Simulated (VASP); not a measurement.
# BSe (Fm-3m) in VASP: relaxation of cell and atoms with PBE

Aim: the relaxation of cell and atoms of BSe with PBE.

Everything below comes from runs of VASP 6.6.1. Logs are shortened: lines on timing, memory, paths and dates and some standing lists are left out, and cuts for length are marked.

## (1) The cell of the first run

It takes space group Fm-3m (No. 225, cubic). The conventional cell has a = 4.695 Å, b = 4.695 Å, c = 4.695 Å, α = 90.00°, β = 90.00°, γ = 90.00°. Within 3.1 Å of B (site symmetry m-3m) lie 6 Se at 2.35 Å. Se (site symmetry m-3m) has 6 B at 2.35 Å within 3.1 Å.

The cell was generated, and may not be a known phase.

## (2) Relaxation of cell and atoms, PBE

INCAR

```
SYSTEM = BSe
PREC     = Accurate       ! precision mode
ENCUT    = 500            ! plane-wave cutoff, eV
EDIFF    = 1E-7           ! SCF threshold, eV
ISMEAR   = 0              ! smearing method
SIGMA    = 0.1            ! smearing width, eV
LREAL    = .False.        ! projectors in reciprocal space
LASPH    = .True.         ! aspherical terms in the spheres
NELM     = 120            ! most SCF steps
ALGO     = Normal         ! electronic algorithm
ISIF     = 3              ! what is computed and relaxed
LWAVE    = .False.        ! write WAVECAR
LCHARG   = .False.        ! write CHGCAR
GGA      = PE             ! functional
IBRION   = 2              ! ionic algorithm
NSW      = 100            ! ionic steps
EDIFFG   = -0.01          ! ionic threshold
GGA_COMPAT= .False.      
NELMIN   = 4
```

KPOINTS

```
Automatic mesh
0
Gamma
  20 20 20
  0 0 0
```

POSCAR

```
BSe
1.0
    0.0000000000      2.3475789149      2.3475789149
    2.3475789149      0.0000000000      2.3475789149
    2.3475789149      2.3475789149      0.0000000000
B Se
1 1
Direct
    0.5000000000      0.5000000000      0.5000000000
    0.0000000000      0.0000000000      0.0000000000
```

Potentials or basis: VASP PAW PBE potentials, release 64 (B, Se).

On the command line:

```bash
$ cat potpaw_PBE.64/B/POTCAR potpaw_PBE.64/Se/POTCAR > POTCAR
$ mpirun -np 1 vasp_std > vasp.out
```

OUTCAR:

```text
SYSTEM = BSe
   PREC = Accurate
   ENCUT = 500
   EDIFF = 1E-7
   ISMEAR = 0
   LREAL = .False.
   LASPH = .True.
   NELM = 120
   ISIF = 3
   GGA = PE
   IBRION = 2
   NSW = 100
   EDIFFG = -0.01
   NELMIN = 4

 ion  position               nearest neighbor table
   1  0.500  0.500  0.500-   2 2.35   2 2.35   2 2.35   2 2.35   2 2.35   2 2.35
   2  0.000  0.000  0.000-   1 2.35   1 2.35   1 2.35   1 2.35   1 2.35   1 2.35

  LATTYP: Found a face centered cubic cell.
 ALAT       =     4.6951578298

  Lattice vectors:

 A1 = (   0.0000000000,   2.3475789149,   2.3475789149)
 A2 = (   2.3475789149,   0.0000000000,   2.3475789149)
 A3 = (   2.3475789149,   2.3475789149,   0.0000000000)

Analysis of symmetry for initial positions (statically):
=====================================================================
 Subroutine PRICEL returns:
 Original cell was already a primitive cell.

 Routine SETGRP: Setting up the symmetry group for a
 face centered cubic supercell.

 Subroutine GETGRP returns: Found 48 space group operations
 (whereof 48 operations were pure point group operations)
 out of a pool of 48 trial point group operations.

The static configuration has the point symmetry O_h .

Analysis of symmetry for dynamics (positions and initial velocities):
=====================================================================
 Subroutine PRICEL returns:
 Original cell was already a primitive cell.

 Routine SETGRP: Setting up the symmetry group for a
 face centered cubic supercell.

 Subroutine GETGRP returns: Found 48 space group operations
 (whereof 48 operations were pure point group operations)
 out of a pool of 48 trial point group operations.

The dynamic configuration has the point symmetry O_h .

 Subroutine INISYM returns: Found 48 space group operations
 (whereof 48 operations are pure point group operations),
 and found     1 'primitive' translations

----------------------------------------------------------------------------------------

                                     Primitive cell

  volume of cell :      25.8756

  direct lattice vectors                    reciprocal lattice vectors
     0.000000000  2.347578915  2.347578915    -0.212985385  0.212985385  0.212985385
     2.347578915  0.000000000  2.347578915     0.212985385 -0.212985385  0.212985385
     2.347578915  2.347578915  0.000000000     0.212985385  0.212985385 -0.212985385

  length of vectors
     3.319977940  3.319977940  3.319977940     0.368901509  0.368901509  0.368901509

  position of ions in fractional coordinates (direct lattice)
     0.500000000  0.500000000  0.500000000
     0.000000000  0.000000000  0.000000000

  ion indices of the primitive-cell ions
   primitive index   ion index
                 1           1
                 2           2

----------------------------------------------------------------------------------------

 KPOINTS: Automatic mesh

Automatic generation of k-mesh.
 Grid dimensions read from file:
 generate k-points for:   20   20   20

 Generating k-lattice:

  Cartesian coordinates                     Fractional coordinates (reciprocal lattice)
    -0.010649269  0.010649269  0.010649269     0.050000000  0.000000000  0.000000000
     0.010649269 -0.010649269  0.010649269     0.000000000  0.050000000  0.000000000
     0.010649269  0.010649269 -0.010649269     0.000000000  0.000000000  0.050000000

  Length of vectors
     0.018445075  0.018445075  0.018445075

  Shift w.r.t. Gamma in fractional coordinates (k-lattice)
     0.000000000  0.000000000  0.000000000

 Subroutine IBZKPT returns following result:
 ===========================================

 Found    256 irreducible k-points:

 Following reciprocal coordinates:
            Coordinates               Weight
  0.000000  0.000000  0.000000      1.000000
  0.050000  0.000000  0.000000      8.000000
  0.100000  0.000000  0.000000      8.000000
  0.150000  0.000000  0.000000      8.000000
  0.200000  0.000000  0.000000      8.000000
  0.250000  0.000000  0.000000      8.000000
[... 16 lines left out ...]
 -0.400000  0.050000  0.000000     24.000000
 -0.350000  0.050000  0.000000     24.000000
 [... further k-points ...]
   k-points           NKPTS =    256   k-points in BZ     NKDIM =    256   number of bands    NBANDS=      8
   number of dos      NEDOS =    301   number of ions     NIONS =      2
   total plane-waves  NPLWV =  13824
   dimension x,y,z NGX =    24 NGY =   24 NGZ =   24
   dimension x,y,z NGXF=    48 NGYF=   48 NGZF=   48
   ions per type =               1   1
   NGX,Y,Z   is equivalent  to a cutoff of  12.02, 12.02, 12.02 a.u.
   NGXF,Y,Z  is equivalent  to a cutoff of  24.04, 24.04, 24.04 a.u.
 SYSTEM =  BSe
   PREC   = accura    normal or accurate (medium, high low for compatibility)
   ISTART =      0    job   : 0-new  1-cont  2-samecut
   ICHARG =      2    charge: 1-file 2-atom 10-const
   ISPIN  =      1    spin polarized calculation?
   LNONCOLLINEAR =      F non collinear calculations
   LSORBIT =      F    spin-orbit coupling
   LASPH  =      T    aspherical Exc in radial PAW
   ENCUT  =  500.0 eV  36.75 Ry    6.06 a.u.   6.05  6.05  6.05*2*pi/ulx,y,z
   NELM   =    120;   NELMIN=  4; NELMDL= -5     # of ELM steps
   EDIFF  = 0.1E-06   stopping-criterion for ELM
   LREAL  =      F    real-space projection
   EDIFFG = -.1E-01   stopping-criterion for IOM
   NSW    =    100    number of steps for IOM
   IBRION =      2    ionic relax: 0-MD 1-quasi-New 2-CG
   NFREE  =      1    steps in history (QN), initial steepest desc. (CG)
   ISIF   =      3    stress and relaxation
   ISYM   =      2    0-nonsym 1-usesym 2-fastsym
   POTIM  = 0.5000    time-step for ionic-motion
   TEBEG  =    0.0;   TEEND  =   0.0 temperature during run
   PSTRESS=    0.0 pullay stress
   NELECT =       9.0000    total number of electrons
   NUPDOWN=      -1.0000    fix difference up-down
   EMIN   =  10.00;   EMAX   =-10.00  energy-range for DOS
   EFERMI =   0.00;   METHOD = LEGACY
   ISMEAR =     0;   SIGMA  =   0.10  broadening in eV -4-tet -1-fermi 0-gaus
   EFERMI_NEDOS =   21; number of points for ismear=-14 and -15
   IALGO  =     38    algorithm
   IMIX   =      4    mixing-type and parameters
     AMIX     =   0.40;   BMIX     =  1.00
     AMIX_MAG =   1.60;   BMIX_MAG =  1.00
  volume/ion in A,a.u.               =      12.94        87.31
  Fermi-wavevector in a.u.,A,eV,Ry     =   1.151310  2.175660 18.034711  1.325514
  Thomas-Fermi vector in A             =   2.287968
   LORBIT       =      0    0 simple, 1 ext, 2 COOP (PROOUT), +10 PAW based schemes
   GGA     = PE    functional components
   LHFCALC =     F    Hartree Fock is set to
   AEXX    =    0.0000 exact exchange contribution
   IVDW    =     0    specifies the selected vdW correction
   LEPSILON=     F    determine dielectric tensor
   LRPA    =     F    only Hartree local field effects (RPA)
 conjugate gradient relaxation of ions
 non-spin polarized calculation
 Gauss-broadening in eV      SIGMA  =   0.10
  energy-cutoff  :      500.00
  volume of cell :       25.88
 maximum number of plane-waves:       684
   NGX = 13   NGY = 13   NGZ = 13

--------------------------------------- Ionic step        1  -------------------------------------------

 number of electron       8.9999999 magnetization

 Free energy of the ion-electron system (eV)
  ---------------------------------------------------
  ext. energy  EPLUGINS =         0.00000000
  ---------------------------------------------------
  free energy    TOTEN  =        -8.34322983 eV

  energy without entropy =       -8.34001685  energy(sigma->0) =       -8.34162334

------------------------ aborting loop because EDIFF is reached ----------------------------------------

  FORCE on cell =-STRESS in cart. coord.  units (eV):
  Direction    XX          YY          ZZ          XY          YZ          ZX
  --------------------------------------------------------------------------------------
  -------------------------------------------------------------------------------------
  Total        0.1400343      0.1400343      0.1400343      0.0000000      0.0000000     -0.0000000
  in kB        8.6707044      8.6707044      8.6707044      0.0000000      0.0000000     -0.0000000
  external PRESSURE =       8.6707044 kB  Pullay stress =       0.0000000 kB
[... 57 lines left out ...]
  energy  without entropy=       -8.3404233567  energy(sigma->0) =       -8.34204355

--------------------------------------- Ionic step        3  -------------------------------------------

 number of electron       8.9999999 magnetization

 Free energy of the ion-electron system (eV)
  ---------------------------------------------------
  ext. energy  EPLUGINS =         0.00000000
  ---------------------------------------------------
  free energy    TOTEN  =        -8.34373860 eV

  energy without entropy =       -8.34050649  energy(sigma->0) =       -8.34212254

 E-fermi :   7.1752     XC(G=0): -11.2494

 val. band max:        7.1471804253   @ k =  -0.3500   0.2500   0.0500
 cond. band min:       7.1782506386   @ k =   0.3500   0.1500   0.0500
 fundamental gap:      0.0310702133
 Fermi energy:         7.1751880808

 k-point     1 :       0.0000    0.0000    0.0000
  band No.  band energies     occupation
      1     -10.1481      2.00000
      2       5.4558      2.00000
      3       5.4558      2.00000
      4       5.4558      2.00000
      5       7.3076      0.06113
      6      12.7526      0.00000
      7      12.7526      0.00000
      8      12.7526      0.00000
[... 243 lines left out ...]
 k-point    24 :      -0.3500    0.0500    0.0000
  band No.  band energies     occupation
      1      -8.1342      2.00000
      2      -1.6829      2.00000
      3       4.9640      2.00000
      4       6.1562      2.00000
      5       7.9935      0.00000
      6       8.6660      0.00000
      7       9.5923      0.00000
      8      11.6424      0.00000

 [... further k-points ...]

------------------------ aborting loop because EDIFF is reached ----------------------------------------

  FORCE on cell =-STRESS in cart. coord.  units (eV):
  Direction    XX          YY          ZZ          XY          YZ          ZX
  --------------------------------------------------------------------------------------
  -------------------------------------------------------------------------------------
  Total        0.0012990      0.0012990      0.0012990      0.0000000     -0.0000000      0.0000000
  in kB        0.0798454      0.0798454      0.0798454      0.0000000     -0.0000000      0.0000000
  external PRESSURE =       0.0798454 kB  Pullay stress =       0.0000000 kB
[... 17 lines left out ...]
  FREE ENERGIE OF THE ION-ELECTRON SYSTEM (eV)
  ---------------------------------------------------
  free  energy   TOTEN  =        -8.3437385999 eV

  energy  without entropy=       -8.3405064859  energy(sigma->0) =       -8.34212254

 reached required accuracy - stopping structural energy minimisation
```

Run time: 76 s. Hardware: 1 thread of AMD EPYC (Zen 3), shared host; peak memory 0.16 GiB.

Results:

| Item | Value |
| --- | --- |
| Free energy | -8.3437 eV |
| Relaxed volume | 13.03 Å³/atom |
| Relaxed cell | a = 3.328 Å, b = 3.328 Å, c = 3.328 Å, α = 60.00°, β = 60.00°, γ = 60.00° |
| Space group after relaxing (to 0.1 Å) | Fm-3m (No. 225) |
| Energy gained by relaxing | 0.3 meV/atom |
| Ionic steps | 3 |
| Pressure after relaxing | 0.0 GPa |
| Band gap on the k mesh | zero (an odd number of electrons rules out a gap without spin polarisation) |

The path:
```
step  energy change (eV)  largest force (eV/Å)  pressure (GPa)  volume (Å³)
   1              0.0000                0.0000            0.87        25.88
   2             -0.0004                0.0000           -0.32        26.14
   3             -0.0005                0.0000            0.01        26.07
```

Final structure:
```yaml
crystal:
  lattice:
    - [0.00000, 2.35330, 2.35330]
    - [2.35330, 0.00000, 2.35330]
    - [2.35330, 2.35330, 0.00000]
  atoms:
    - { symbol: B, position: [0.50000, 0.50000, 0.50000] }
    - { symbol: Se, position: [0.00000, 0.00000, 0.00000] }
```

Caveat: an odd number of electrons without spin polarisation forces a metal; a magnetic or distorted state may lie lower.

The gap in the log of VASP goes by the Fermi energy; the results here count the filled bands.